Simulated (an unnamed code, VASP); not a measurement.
# One calculation of MnAs, two programs

```
CELL_PARAMETERS angstrom
5.80648 0.00000 0.00000
0.00000 3.72574 0.00000
0.00000 0.00000 6.45965
ATOMIC_POSITIONS crystal
As 0.27450 0.25000 0.91840
As 0.22550 0.75000 0.41840
As 0.77450 0.25000 0.58160
As 0.72550 0.75000 0.08160
Mn 0.99530 0.25000 0.22290
Mn 0.50470 0.75000 0.72290
Mn 0.49530 0.25000 0.27710
Mn 0.00470 0.75000 0.77710
```

Alike in both runs: task single point; functional PBEsol; k mesh 5 × 7 × 4; occupations tetrahedron; no spin polarisation.

|  | VASP | unnamed code |
| --- | --- | --- |
| version | VASP 6.6.1 | unnamed code |
| potentials or method | VASP PAW PBE potentials, release 64 (As, Mn_pv) | PAW plane waves |
| plane-wave cutoff (eV) | 520 | 420 |
| valence electrons in the cell | 72 | 120 |

|  | VASP | unnamed code | unnamed code less VASP |
| --- | --- | --- | --- |
| pressure (GPa) | -26.8 | -27.0 | -0.21 |
| traceless stress, the component that is largest in VASP (GPa) | -2.84 | -2.90 | -0.056 |
| rms of the force components (eV/Å) | 0.172 | 0.172 | +0.0003 |

VASP's potentials were made for PBE, not for PBEsol. Atom by atom the forces differ by 0.002 eV/Å (rms over components). VASP's potentials hold 72 valence electrons a cell and the unnamed code's 120, so a difference there can come from the potentials and not from the codes. The unnamed code's warnings: band table not solved further, product built on unsolved table, tetrahedron derivatives may miss energy slope.
